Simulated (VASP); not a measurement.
**Hf: single point with PBEsol**

Crystal: Hf.

```
Hf
1.0
     3.10080    0.00000    0.00000
    -1.55040    2.68537    0.00000
     0.00000    0.00000    5.05780
Hf
2
Direct
  0.33333 0.66667 0.25000
  0.66667 0.33333 0.75000
```

This cell differs from its parent crystal: equal xx and yy strain of -3 %.

```
Program             : VASP 6.6.1
Task                : single point
Functional          : PBEsol
Potentials or basis : VASP PAW PBE potentials, release 64 (Hf_pv)
Cutoff              : 500 eV
k mesh              : 13 × 13 × 7
Occupations         : fermi-dirac, width 0.05 eV
Spin                : no spin polarisation
```

The pressure is 2.6 GPa and the band gap on the k mesh is zero (bands 10 and 11 overlap by 1.51 eV).

Stress tensor (GPa, compression positive):
```
3.85 0.00 0.00
0.00 3.85 0.00
0.00 0.00 0.04
```

Levels at points of the mesh, in eV from the Fermi level:
| k point | band 8 | band 9 | band 10 | band 11 | band 12 | band 13 |
| --- | --- | --- | --- | --- | --- | --- |
| (0.00, 0.00, 0.00) | -3.98 | 0.64 | 1.17 | 1.25 | 1.25 | 2.06 |

It took 54 s on 1 thread of Intel(R) Xeon(R) Processor (Emerald Rapids) (shared host), peak memory 0.19 GiB.

Caveat: the cell differs from its parent crystal (equal xx and yy strain of -3 %); the PAW data sets were made with another functional, which shifts forces and pressure a little; spin-orbit coupling is left out, which moves the levels of the heavy elements.
